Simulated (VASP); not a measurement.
# Si2Sb5Se (P4/mmm) in VASP: single point with PBE

Aim: the single point of Si2Sb5Se with PBE.

All numbers are computed with VASP 6.6.1; they aren't measurements. Logs are shortened: lines on timing, memory, paths and dates and some standing lists are left out, and cuts for length are marked.

### Step 1. The cell of the first run

The structure is tetragonal, space group P4/mmm (No. 123). The conventional cell has a = 4.244 Å, b = 4.244 Å, c = 10.942 Å, α = 90.00°, β = 90.00°, γ = 90.00°. Si (site symmetry 4/mmm) has 12 Sb at 3.00 to 3.43 Å within 4.0 Å. Within 4.0 Å of Si (site symmetry 4/mmm) lie 4 Se at 3.00 Å and 8 Sb at 3.50 Å. Within 4.0 Å of Sb (site symmetry 2mm) lie 6 Sb at 3.00 to 3.43 Å and 4 Si at 3.43 to 3.50 Å and 2 Se at 3.50 Å. Within 4.0 Å of Sb (site symmetry 4/mmm) lie 4 Si at 3.00 Å and 8 Sb at 3.43 Å. Within 4.0 Å of Se (site symmetry 4/mmm) lie 4 Si at 3.00 Å and 8 Sb at 3.50 Å.

The cell was generated, and may not be a known phase.

### Step 2. Single point, PBE

Input file INCAR:

```
SYSTEM = Si2Sb5Se
PREC = Accurate
ENCUT = 500
EDIFF = 1E-6
ISMEAR = 0
SIGMA = 0.2
LREAL = .False.
LASPH = .True.
NELM = 120
ALGO = Normal
ISIF = 2
LWAVE = .False.
LCHARG = .True.
GGA = PE
LELF = .True.
LVHAR = .True.
NBANDS = 30
GGA_COMPAT = .False.
```

Input file KPOINTS:

```
regular mesh
0
Gamma
  4 4 2
  0 0 0
```

Input file POSCAR:

```
Si2Sb5Se
1.0
    4.2440513174      0.0000000000      0.0000000000
    0.0000000000      4.2440513174      0.0000000000
    0.0000000000      0.0000000000     10.9422621880
Si Sb Se
2 5 1
Direct
    0.0000000000      0.0000000000      0.0000000000
    0.5000000000      0.5000000000      0.5000000000
    0.0000000000      0.5000000000      0.2459749698
    0.5000000000      0.0000000000      0.7540250302
    0.5000000000      0.0000000000      0.2459749698
    0.0000000000      0.5000000000      0.7540250302
    0.5000000000      0.5000000000      0.0000000000
    0.0000000000      0.0000000000      0.5000000000
```

Potentials or basis: VASP PAW PBE potentials, release 64 (Si, Sb, Se).

Launch:

```bash
cat potpaw_PBE.64/Si/POTCAR potpaw_PBE.64/Sb/POTCAR potpaw_PBE.64/Se/POTCAR > POTCAR
mpirun -np 1 vasp_std > vasp.out
```

OUTCAR:

```text
SYSTEM = Si2Sb5Se
   PREC = Accurate
   ENCUT = 500
   EDIFF = 1E-6
   ISMEAR = 0
   LREAL = .False.
   LASPH = .True.
   NELM = 120
   ISIF = 2
   GGA = PE

 ion  position               nearest neighbor table
   1  0.000  0.000  0.000-   7 3.00   7 3.00   7 3.00   7 3.00   3 3.43   3 3.43   6 3.43   4 3.43
                             4 3.43   5 3.43   5 3.43   6 3.43
   2  0.500  0.500  0.500-
   3  0.000  0.500  0.246-   5 3.00   5 3.00   5 3.00   5 3.00   1 3.43   7 3.43   7 3.43   1 3.43

   4  0.500  0.000  0.754-   6 3.00   6 3.00   6 3.00   6 3.00   7 3.43   1 3.43   7 3.43   1 3.43

   5  0.500  0.000  0.246-   3 3.00   3 3.00   3 3.00   3 3.00   7 3.43   1 3.43   7 3.43   1 3.43

   6  0.000  0.500  0.754-   4 3.00   4 3.00   4 3.00   4 3.00   1 3.43   7 3.43   7 3.43   1 3.43

   7  0.500  0.500  0.000-   1 3.00   1 3.00   1 3.00   1 3.00   6 3.43   3 3.43   4 3.43   5 3.43
                             4 3.43   3 3.43   6 3.43   5 3.43
   8  0.000  0.000  0.500-

  LATTYP: Found a simple tetragonal cell.
 ALAT       =     4.2440513174
 C/A-ratio  =     2.5782586896

  Lattice vectors:

 A1 = (   4.2440513174,   0.0000000000,   0.0000000000)
 A2 = (   0.0000000000,   4.2440513174,   0.0000000000)
 A3 = (   0.0000000000,   0.0000000000,  10.9422621880)

Analysis of symmetry for initial positions (statically):
=====================================================================
 Subroutine PRICEL returns:
 Original cell was already a primitive cell.

 Routine SETGRP: Setting up the symmetry group for a
 simple tetragonal supercell.

 Subroutine GETGRP returns: Found 16 space group operations
 (whereof 16 operations were pure point group operations)
 out of a pool of 16 trial point group operations.

The static configuration has the point symmetry D_4h.

Analysis of symmetry for dynamics (positions and initial velocities):
=====================================================================
 Subroutine PRICEL returns:
 Original cell was already a primitive cell.

 Routine SETGRP: Setting up the symmetry group for a
 simple tetragonal supercell.

 Subroutine GETGRP returns: Found 16 space group operations
 (whereof 16 operations were pure point group operations)
 out of a pool of 16 trial point group operations.

The dynamic configuration has the point symmetry D_4h.

 Subroutine INISYM returns: Found 16 space group operations
 (whereof 16 operations are pure point group operations),
[... 99 lines left out ...]
   IBRION =     -1    ionic relax: 0-MD 1-quasi-New 2-CG
   NFREE  =      0    steps in history (QN), initial steepest desc. (CG)
   ISIF   =      2    stress and relaxation
   ISYM   =      2    0-nonsym 1-usesym 2-fastsym
   POTIM  = 0.5000    time-step for ionic-motion
   TEBEG  =    0.0;   TEEND  =   0.0 temperature during run
   PSTRESS=    0.0 pullay stress
   NELECT =      39.0000    total number of electrons
   NUPDOWN=      -1.0000    fix difference up-down
   EMIN   =  10.00;   EMAX   =-10.00  energy-range for DOS
   EFERMI =   0.00;   METHOD = LEGACY
   ISMEAR =     0;   SIGMA  =   0.20  broadening in eV -4-tet -1-fermi 0-gaus
   EFERMI_NEDOS =   21; number of points for ismear=-14 and -15
   IALGO  =     38    algorithm
   IMIX   =      4    mixing-type and parameters
     AMIX     =   0.40;   BMIX     =  1.00
     AMIX_MAG =   1.60;   BMIX_MAG =  1.00
  volume/ion in A,a.u.               =      24.64       166.26
  Fermi-wavevector in a.u.,A,eV,Ry     =   0.953982  1.802765 12.382416  0.910082
  Thomas-Fermi vector in A             =   2.082687
   LORBIT       =      0    0 simple, 1 ext, 2 COOP (PROOUT), +10 PAW based schemes
   GGA     = PE    functional components
   LHFCALC =     F    Hartree Fock is set to
   AEXX    =    0.0000 exact exchange contribution
   IVDW    =     0    specifies the selected vdW correction
   LEPSILON=     F    determine dielectric tensor
   LRPA    =     F    only Hartree local field effects (RPA)
 non-spin polarized calculation
 Gauss-broadening in eV      SIGMA  =   0.20
  energy-cutoff  :      500.00
  volume of cell :      197.09
 maximum number of plane-waves:      5044
 NGX is ok and might be reduce to    32

 number of electron      39.0000004 magnetization

 Free energy of the ion-electron system (eV)
  ---------------------------------------------------
  ext. energy  EPLUGINS =         0.00000000
  ---------------------------------------------------
  free energy    TOTEN  =       -31.51863709 eV

  energy without entropy =      -31.44614196  energy(sigma->0) =      -31.48238952

 E-fermi :   7.6827     XC(G=0): -10.1241

 val. band max:        7.6392732583   @ k =   0.5000   0.0000   0.5000
 cond. band min:       7.6905515996   @ k =   0.0000   0.0000   0.0000
 fundamental gap:      0.0512783413
 Fermi energy:         7.6827161754

 k-point     1 :       0.0000    0.0000    0.0000
  band No.  band energies     occupation
      1      -5.8935      2.00000
      2      -4.7687      2.00000
      3      -4.5655      2.00000
      4      -2.2836      2.00000
      5       1.4046      2.00000
      6       1.7662      2.00000
[... 385 lines left out ...]
     29      14.4632      0.00000
     30      14.4838      0.00000

------------------------ aborting loop because EDIFF is reached ----------------------------------------

  FORCE on cell =-STRESS in cart. coord.  units (eV):
  Direction    XX          YY          ZZ          XY          YZ          ZX
  --------------------------------------------------------------------------------------
  -------------------------------------------------------------------------------------
  Total        0.0076813      0.0076813      0.2064772      0.0000000     -0.0000000      0.0000000
  in kB        0.0624419      0.0624419      1.6784729      0.0000000     -0.0000000      0.0000000
  external PRESSURE =       0.6011189 kB  Pullay stress =       0.0000000 kB

 VOLUME and BASIS-vectors are now :
 -----------------------------------------------------------------------------
  energy-cutoff  :      500.00
  volume of cell :      197.09
      direct lattice vectors                 reciprocal lattice vectors
     4.244051317  0.000000000  0.000000000     0.235623918  0.000000000  0.000000000
     0.000000000  4.244051317  0.000000000     0.000000000  0.235623918  0.000000000
     0.000000000  0.000000000 10.942262188     0.000000000  0.000000000  0.091388781

 POSITION                                       TOTAL-FORCE (eV/Angst)
 -----------------------------------------------------------------------------------
      0.00000      0.00000      0.00000         0.000000     -0.000000      0.000000
      2.12203      2.12203      5.47113         0.000000     -0.000000      0.000000
      0.00000      2.12203      2.69152        -0.000000     -0.000000      0.014436
      2.12203      0.00000      8.25074         0.000000      0.000000     -0.014436
      2.12203      0.00000      2.69152         0.000000      0.000000      0.014436
      0.00000      2.12203      8.25074         0.000000     -0.000000     -0.014436
      2.12203      2.12203      0.00000         0.000000     -0.000000      0.000000
      0.00000      0.00000      5.47113         0.000000     -0.000000      0.000000
 -----------------------------------------------------------------------------------
    total drift:                                0.000000     -0.000000     -0.000000

  FREE ENERGIE OF THE ION-ELECTRON SYSTEM (eV)
  ---------------------------------------------------
  free  energy   TOTEN  =       -31.5186370863 eV

  energy  without entropy=      -31.4461419629  energy(sigma->0) =      -31.48238952
```

It took 47 s on 1 thread of Intel Xeon (Emerald Rapids), shared host; peak memory 0.3 GiB.

What came out:

```
Free energy            : -31.5186 eV
Pressure               : 0.1 GPa
Largest force          : 0.014 eV/Å
Band gap on the k mesh : zero (an odd number of electrons rules out a gap without spin polarisation)
```

Forces on the atoms (eV/Å):
```
Si   0.000  0.000  0.000
Si   0.000  0.000  0.000
Sb   0.000  0.000  0.014
Sb   0.000  0.000 -0.014
Sb   0.000  0.000  0.014
Sb   0.000  0.000 -0.014
Sb   0.000  0.000  0.000
Se   0.000  0.000  0.000
```

Stress tensor (GPa, compression positive):
```
0.01 0.00 0.00
0.00 0.01 0.00
0.00 0.00 0.17
```

Levels at points of the mesh, in eV from the Fermi level:
| k point | band 16 | band 17 | band 18 | band 19 | band 20 | band 21 | band 22 | band 23 | band 24 | band 25 |
| --- | --- | --- | --- | --- | --- | --- | --- | --- | --- | --- |
| (0.00, 0.00, 0.00) | -1.54 | -1.21 | -1.19 | -1.19 | -0.21 | 0.01 | 0.90 | 1.34 | 2.87 | 2.87 |
| (0.50, 0.00, 0.00) | -1.09 | -1.04 | -0.94 | -0.88 | -0.87 | -0.82 | -0.23 | 0.88 | 1.03 | 1.08 |
| (0.50, 0.50, 0.00) | -3.85 | -2.07 | -1.62 | -1.62 | -1.38 | 1.05 | 1.61 | 1.61 | 1.78 | 4.53 |
| (0.00, 0.00, 0.50) | -2.22 | -1.59 | -1.59 | -0.29 | 0.29 | 0.39 | 0.67 | 1.96 | 2.51 | 2.95 |
| (0.50, 0.00, 0.50) | -1.24 | -1.00 | -0.51 | -0.33 | -0.20 | -0.04 | 0.15 | 0.16 | 0.31 | 0.51 |
| (0.50, 0.50, 0.50) | -4.80 | -1.28 | -0.30 | -0.30 | -0.10 | 0.21 | 0.26 | 0.26 | 0.36 | 4.45 |

Caveat: the k points lie up to 0.37 Å⁻¹ apart, too coarse for converged energies and pressures of a metal; spin-orbit coupling is left out, which moves the levels of the heavy elements; an odd number of electrons without spin polarisation forces a metal; a magnetic or distorted state may lie lower.

The gap in the log of VASP goes by the Fermi energy; the results here count the filled bands.